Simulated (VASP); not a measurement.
Bi: single point with r2SCAN

Crystal: Bi.

```xyz
2
Lattice="2.2673 1.3090 4.1167 -2.2673 1.3090 4.1167 0.0000 -2.6180 4.1167" Properties=species:S:1:pos:R:3 pbc="T T T"
Bi    0.0000    0.0000    2.8616
Bi    0.0000    0.0000    9.4884
```

- Program: VASP 6.6.1
- Task: single point
- Functional: r2SCAN
- Potentials or basis: VASP PAW PBE potentials, release 64 (Bi_d)
- Cutoff: 520 eV
- k mesh: 9 × 9 × 9
- Occupations: fermi-dirac, width 1 eV
- Spin: no spin polarisation

The pressure is 4.0 GPa and the largest force is 0.828 eV/Å.

Forces on the atoms (eV/Å):
```
Bi   0.000  0.000  0.828
Bi   0.000  0.000 -0.828
```

Stress tensor (GPa, compression positive):
```
4.37 0.00 0.00
0.00 4.37 0.00
0.00 0.00 3.38
```

Levels at points of the mesh, in eV from the Fermi level:
```tsv
k point	band 11	band 12	band 13	band 14	band 15	band 16	band 17	band 18	band 19	band 20
(0.00, 0.00, 0.00)	-13.64	-7.94	-1.87	-1.36	-1.36	2.23	2.79	2.79	6.03	6.28
```

Run time: 4.6 min on 1 thread of Intel(R) Xeon(R) Platinum 8488C (Sapphire Rapids), on a shared host, peak memory 0.28 GiB.

Caveat: the cell stands under pressure; so wide a smearing shifts energies and pressures; the PAW data sets were made with another functional, which shifts forces and pressure a little; spin-orbit coupling is left out, which moves the levels of the heavy elements.
